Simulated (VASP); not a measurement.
# Zr in VASP: single point with r2SCAN+rVV10

Aim: the single point of Zr with r2SCAN+rVV10.

All numbers are computed with VASP 6.6.1; they aren't measurements. Logs are shortened: lines on timing, memory, paths and dates and some standing lists are left out, and cuts for length are marked.

## Step 1: The cell of the first run

The cell holds a slab with vacuum, 5 atoms: a = 3.170 Å, b = 3.170 Å, c = 30.372 Å, α = 90.00°, β = 90.00°, γ = 120.00°.

## Step 2: Single point, r2SCAN+rVV10

The input, POSCAR:

```
Zr
1.0
    3.1699799649      0.0000000000      0.0000000000
   -1.5849899824      2.7452831791      0.0000000000
    0.0000000000      0.0000000000     30.3721072090
Zr
5
Direct
    0.3333333333      0.6666666667      0.2304746244
    0.6666666667      0.3333333333      0.3113321847
    0.3333333333      0.6666666667      0.3990040294
    0.6666666667      0.3333333333      0.4855823859
    0.3333333333      0.6666666667      0.5698542205
```

The input, INCAR.step1:

```
SYSTEM = Zr
  PREC = Accurate
  ENCUT = 440
  ISMEAR = 1
  SIGMA = 0.1
  LREAL = .False.
  LASPH = .True.
  NELM = 120
  LDIPOL = .True.
  IDIPOL = 3
  DIPOL = 0.5 0.5 0.399
  NBANDS = 38
  GGA = PE
  ALGO = Normal
  EDIFF = 1E-5
  LWAVE = .True.
  LCHARG = .False.
  GGA_COMPAT = .False.
  NELMDL = -8
```

The input, INCAR.step2:

```
SYSTEM = Zr
  PREC = Accurate
  ENCUT = 440
  EDIFF = 1E-6
  ISMEAR = 1
  SIGMA = 0.1
  LREAL = .False.
  LASPH = .True.
  NELM = 120
  ALGO = Normal
  ISIF = 2
  LWAVE = .False.
  LCHARG = .True.
  LDIPOL = .True.
  IDIPOL = 3
  DIPOL = 0.5 0.5 0.399
  METAGGA = R2SCAN
  LMIXTAU = .True.
  LUSE_VDW = .True.
  IVDW_NL = 2
  BPARAM = 11.95
  CPARAM = 0.0093
  LELF = .True.
  LVHAR = .True.
  LVACPOTAV = .True.
  NBANDS = 38
  ISTART = 1
  GGA_COMPAT = .False.
```

The input, KPOINTS:

```
regular mesh
0
Gamma
  15 15 1
  0 0 0
```

Potentials or basis: VASP PAW PBE potentials, release 64 (Zr_sv).

Command:

```
$ cat potpaw_PBE.64/Zr_sv/POTCAR > POTCAR
$ cp INCAR.step1 INCAR
$ mpirun -np 1 vasp_std > vasp.out
$ cp INCAR.step2 INCAR
$ mpirun -np 1 vasp_std > vasp.out
```

OUTCAR:

```text
SYSTEM = Zr
   PREC = Accurate
   ENCUT = 440
   EDIFF = 1E-6
   ISMEAR = 1
   LREAL = .False.
   LASPH = .True.
   NELM = 120
   ISIF = 2
   METAGGA = R2SCAN
   IVDW_NL = 2
   BPARAM = 11.95
   ISTART = 1

 ion  position               nearest neighbor table
   1  0.333  0.667  0.230-   2 3.06   2 3.06   2 3.06
   2  0.667  0.333  0.311-   1 3.06   1 3.06   1 3.06   3 3.23   3 3.23   3 3.23
   3  0.333  0.667  0.399-   4 3.20   4 3.20   4 3.20   2 3.23   2 3.23   2 3.23
   4  0.667  0.333  0.486-   5 3.15   5 3.15   5 3.15   3 3.20   3 3.20   3 3.20
   5  0.333  0.667  0.570-   4 3.15   4 3.15   4 3.15

  LATTYP: Found a hexagonal cell.
 ALAT       =     3.1699799649
 C/A-ratio  =     9.5811669302

  Lattice vectors:

 A1 = (   3.1699799649,   0.0000000000,   0.0000000000)
 A2 = (  -1.5849899824,   2.7452831791,   0.0000000000)
 A3 = (   0.0000000000,   0.0000000000,  30.3721072090)

Analysis of symmetry for initial positions (statically):
=====================================================================
 Subroutine PRICEL returns:
 Original cell was already a primitive cell.

 Routine SETGRP: Setting up the symmetry group for a
 hexagonal supercell.

 Subroutine GETGRP returns: Found  6 space group operations
 (whereof  6 operations were pure point group operations)
 out of a pool of 24 trial point group operations.

The static configuration has the point symmetry C_3v.

Analysis of symmetry for dynamics (positions and initial velocities):
=====================================================================
 Subroutine PRICEL returns:
 Original cell was already a primitive cell.

 Routine SETGRP: Setting up the symmetry group for a
 hexagonal supercell.

 Subroutine GETGRP returns: Found  6 space group operations
 (whereof  6 operations were pure point group operations)
 out of a pool of 24 trial point group operations.

The dynamic configuration has the point symmetry C_3v.

 Subroutine INISYM returns: Found  6 space group operations
 (whereof  6 operations are pure point group operations),
 and found     1 'primitive' translations

----------------------------------------------------------------------------------------

                                     Primitive cell

  volume of cell :     264.3130

  direct lattice vectors                    reciprocal lattice vectors
     3.169979965  0.000000000  0.000000000     0.315459407  0.182130574  0.000000000
    -1.584989982  2.745283179  0.000000000     0.000000000  0.364261147  0.000000000
     0.000000000  0.000000000 30.372107209     0.000000000  0.000000000  0.032924946

  length of vectors
     3.169979965  3.169979965 30.372107209     0.364261147  0.364261147  0.032924946

  position of ions in fractional coordinates (direct lattice)
     0.333333333  0.666666667  0.230474624
     0.666666667  0.333333333  0.311332185
     0.333333333  0.666666667  0.399004029
     0.666666667  0.333333333  0.485582386
     0.333333333  0.666666667  0.569854220

  ion indices of the primitive-cell ions
   primitive index   ion index
                 1           1
                 2           2
                 3           3
                 4           4
                 5           5

----------------------------------------------------------------------------------------

 KPOINTS: regular mesh

Automatic generation of k-mesh.
 Grid dimensions read from file:
 generate k-points for:   15   15    1

 Generating k-lattice:

  Cartesian coordinates                     Fractional coordinates (reciprocal lattice)
     0.021030627  0.012142038  0.000000000     0.066666667 -0.000000000  0.000000000
     0.000000000  0.024284076  0.000000000     0.000000000  0.066666667  0.000000000
     0.000000000  0.000000000  0.032924946     0.000000000  0.000000000  1.000000000

  Length of vectors
     0.024284076  0.024284076  0.032924946

  Shift w.r.t. Gamma in fractional coordinates (k-lattice)
     0.000000000  0.000000000  0.000000000

 Subroutine IBZKPT returns following result:
 ===========================================

 Found     27 irreducible k-points:

 Following reciprocal coordinates:
            Coordinates               Weight
  0.000000  0.000000  0.000000      1.000000
  0.066667  0.000000  0.000000      6.000000
  0.133333 -0.000000  0.000000      6.000000
  0.200000  0.000000  0.000000      6.000000
  0.266667 -0.000000  0.000000      6.000000
  0.333333  0.000000  0.000000      6.000000
[... 16 lines left out ...]
  0.333333  0.200000  0.000000     12.000000
  0.400000  0.200000  0.000000      6.000000
 [... further k-points ...]
   k-points           NKPTS =     27   k-points in BZ     NKDIM =     27   number of bands    NBANDS=     38
   number of dos      NEDOS =    301   number of ions     NIONS =      5
   total plane-waves  NPLWV = 120960
   dimension x,y,z NGX =    24 NGY =   24 NGZ =  210
   dimension x,y,z NGXF=    48 NGYF=   48 NGZF=  420
   ions per type =               5
   NGX,Y,Z   is equivalent  to a cutoff of  12.59, 12.59, 11.49 a.u.
   NGXF,Y,Z  is equivalent  to a cutoff of  25.17, 25.17, 22.99 a.u.
 SYSTEM =  Zr
   PREC   = accura    normal or accurate (medium, high low for compatibility)
   ISTART =      1    job   : 0-new  1-cont  2-samecut
   ICHARG =      0    charge: 1-file 2-atom 10-const
   ISPIN  =      1    spin polarized calculation?
   LNONCOLLINEAR =      F non collinear calculations
   LSORBIT =      F    spin-orbit coupling
   LASPH  =      T    aspherical Exc in radial PAW
   ENCUT  =  440.0 eV  32.34 Ry    5.69 a.u.   5.42  5.42 51.95*2*pi/ulx,y,z
   NELM   =    120;   NELMIN=  2; NELMDL=  0     # of ELM steps
   EDIFF  = 0.1E-05   stopping-criterion for ELM
   LREAL  =      F    real-space projection
   EDIFFG = 0.1E-04   stopping-criterion for IOM
   NSW    =      0    number of steps for IOM
   IBRION =     -1    ionic relax: 0-MD 1-quasi-New 2-CG
   NFREE  =      0    steps in history (QN), initial steepest desc. (CG)
   ISIF   =      2    stress and relaxation
   ISYM   =      2    0-nonsym 1-usesym 2-fastsym
   POTIM  = 0.5000    time-step for ionic-motion
   TEBEG  =    0.0;   TEEND  =   0.0 temperature during run
   PSTRESS=    0.0 pullay stress
   NELECT =      60.0000    total number of electrons
   NUPDOWN=      -1.0000    fix difference up-down
   EMIN   =  10.00;   EMAX   =-10.00  energy-range for DOS
   EFERMI =   0.00;   METHOD = LEGACY
   ISMEAR =     1;   SIGMA  =   0.10  broadening in eV -4-tet -1-fermi 0-gaus
   EFERMI_NEDOS =   21; number of points for ismear=-14 and -15
   IALGO  =     38    algorithm
   IMIX   =      4    mixing-type and parameters
     AMIX     =   0.40;   BMIX     =  1.00
     AMIX_MAG =   1.60;   BMIX_MAG =  1.00
  volume/ion in A,a.u.               =      52.86       356.73
  Fermi-wavevector in a.u.,A,eV,Ry     =   0.998663  1.887200 13.569474  0.997328
  Thomas-Fermi vector in A             =   2.130902
   LORBIT       =      0    0 simple, 1 ext, 2 COOP (PROOUT), +10 PAW based schemes
   METAGGA = R2SCAN    functional components
   LHFCALC =     F    Hartree Fock is set to
   AEXX    =    0.0000 exact exchange contribution
   IVDW_NL    =     2    kernel type
   BPARAM     =11.9500
   IVDW    =     0    specifies the selected vdW correction
   LEPSILON=     F    determine dielectric tensor
   LRPA    =     F    only Hartree local field effects (RPA)
 non-spin polarized calculation
 Methfessel and Paxton  Order N= 1 SIGMA  =   0.10
  energy-cutoff  :      440.00
  volume of cell :      264.31
 maximum number of plane-waves:      5647
 NGX is ok and might be reduce to    24

 dipolmoment           0.000000      0.000000     -0.020120 electrons x Angstroem

 number of electron      59.9999999 magnetization

 dipolmoment           0.000000      0.000000      0.001965 electrons x Angstroem

 Free energy of the ion-electron system (eV)
  ---------------------------------------------------
  ext. energy  EPLUGINS =         0.00000000
  ---------------------------------------------------
  free energy    TOTEN  =      -110.46651994 eV

  energy without entropy =     -110.46728582  energy(sigma->0) =     -110.46677523

 E-fermi :   1.5770     XC(G=0):  -5.8432

 val. band max:        1.5716780035   @ k =   0.3333   0.1333   0.0000
 cond. band min:       1.5875078483   @ k =   0.3333   0.1333   0.0000
 fundamental gap:      0.0158298447
 Fermi energy:         1.5770009064

 k-point     1 :       0.0000    0.0000    0.0000
  band No.  band energies     occupation
      1     -49.0993      2.00000
      2     -49.0779      2.00000
      3     -48.8069      2.00000
      4     -48.7529      2.00000
      5     -48.7019      2.00000
      6     -26.7895      2.00000
[... 30 lines left out ...]
     37       2.6130     -0.00000
     38       2.8276     -0.00000

 k-point     2 :       0.0667    0.0000    0.0000
  band No.  band energies     occupation
      1     -49.0942      2.00000
      2     -49.0725      2.00000
      3     -48.8011      2.00000
      4     -48.7483      2.00000
      5     -48.6981      2.00000
      6     -26.7771      2.00000
[... 30 lines left out ...]
     37       2.7362     -0.00000
     38       2.7858     -0.00000

 k-point     3 :       0.1333   -0.0000    0.0000
  band No.  band energies     occupation
      1     -49.0795      2.00000
      2     -49.0571      2.00000
      3     -48.7849      2.00000
      4     -48.7353      2.00000
      5     -48.6875      2.00000
      6     -26.7425      2.00000
[... 30 lines left out ...]
     37       2.9713     -0.00000
     38       3.0186     -0.00000

 k-point     4 :       0.2000    0.0000    0.0000
  band No.  band energies     occupation
      1     -49.0579      2.00000
      2     -49.0344      2.00000
      3     -48.7604      2.00000
      4     -48.7161      2.00000
      5     -48.6721      2.00000
      6     -26.6943      2.00000
[... 30 lines left out ...]
     37       3.2887     -0.00000
     38       3.3314     -0.00000
[... 703 lines left out ...]
      4     -48.6512      2.00000
      5     -48.6269      2.00000
      6     -26.6975      2.00000
[... 30 lines left out ...]
     37       2.9010     -0.00000
     38       3.6038      0.00000

 k-point    23 :       0.3333    0.2000    0.0000
  band No.  band energies     occupation
      1     -48.9730      2.00000
      2     -48.9452      2.00000
      3     -48.6561      2.00000
      4     -48.6396      2.00000
      5     -48.6222      2.00000
      6     -26.7377      2.00000
[... 30 lines left out ...]
     37       3.2246     -0.00000
     38       3.7559      0.00000

 k-point    24 :       0.4000    0.2000    0.0000
  band No.  band energies     occupation
      1     -48.9687      2.00000
      2     -48.9407      2.00000
      3     -48.6499      2.00000
      4     -48.6350      2.00000
      5     -48.6214      2.00000
      6     -26.7528      2.00000
[... 30 lines left out ...]
     37       3.3834     -0.00000
     38       3.8787      0.00000

 [... further k-points ...]

------------------------ aborting loop because EDIFF is reached ----------------------------------------

  FORCE on cell =-STRESS in cart. coord.  units (eV):
  Direction    XX          YY          ZZ          XY          YZ          ZX
  --------------------------------------------------------------------------------------
  -------------------------------------------------------------------------------------
  Total        0.7766151      0.7766151     -1.0297106      0.0000000      0.0000000      0.0000000
  in kB        4.7075812      4.7075812     -6.2417613      0.0000000      0.0000000      0.0000000
  external PRESSURE =       1.0578004 kB  Pullay stress =       0.0000000 kB

 VOLUME and BASIS-vectors are now :
 -----------------------------------------------------------------------------
  energy-cutoff  :      440.00
  volume of cell :      264.31
      direct lattice vectors                 reciprocal lattice vectors
     3.169979965  0.000000000  0.000000000     0.315459407  0.182130574  0.000000000
    -1.584989982  2.745283179  0.000000000     0.000000000  0.364261147  0.000000000
     0.000000000  0.000000000 30.372107209     0.000000000  0.000000000  0.032924946

 POSITION                                       TOTAL-FORCE (eV/Angst)
 -----------------------------------------------------------------------------------
     -0.00000      1.83019      7.00000         0.000000     -0.000000      0.028264
      1.58499      0.91509      9.45581        -0.000000      0.000000     -0.033325
     -0.00000      1.83019     12.11859        -0.000000      0.000000     -0.045600
      1.58499      0.91509     14.74816         0.000000     -0.000000      0.471258
     -0.00000      1.83019     17.30767         0.000000      0.000000     -0.420597
 -----------------------------------------------------------------------------------
    total drift:                                0.000000     -0.000000     -0.000528

  FREE ENERGIE OF THE ION-ELECTRON SYSTEM (eV)
  ---------------------------------------------------
  free  energy   TOTEN  =      -110.4665199377 eV

  energy  without entropy=     -110.4672858245  energy(sigma->0) =     -110.46677523

 vacuum level on the upper side and lower side of the slab         6.037         5.997
```

Wall time 53 min (1 thread of Oxide Virtual Turin-like, shared host); peak memory 0.84 GiB.

Results:

* Free energy: -110.4665 eV
* Largest force: 0.471 eV/Å
* Band gap on the k mesh: zero (bands 30 and 31 overlap by 1.34 eV)

Forces on the atoms (eV/Å):
```
Zr   0.000  0.000  0.028
Zr   0.000  0.000 -0.033
Zr   0.000  0.000 -0.046
Zr   0.000  0.000  0.471
Zr   0.000  0.000 -0.421
```

Levels at points of the mesh, in eV from the Fermi level:
```
           k point  band 27  band 28  band 29  band 30  band 31  band 32  band 33  band 34
(0.00, 0.00, 0.00)    -0.17     0.29     0.39     0.73     0.91     0.91     1.01     1.01
```

Caveat: the PAW data sets were made with another functional, which shifts forces and pressure a little.
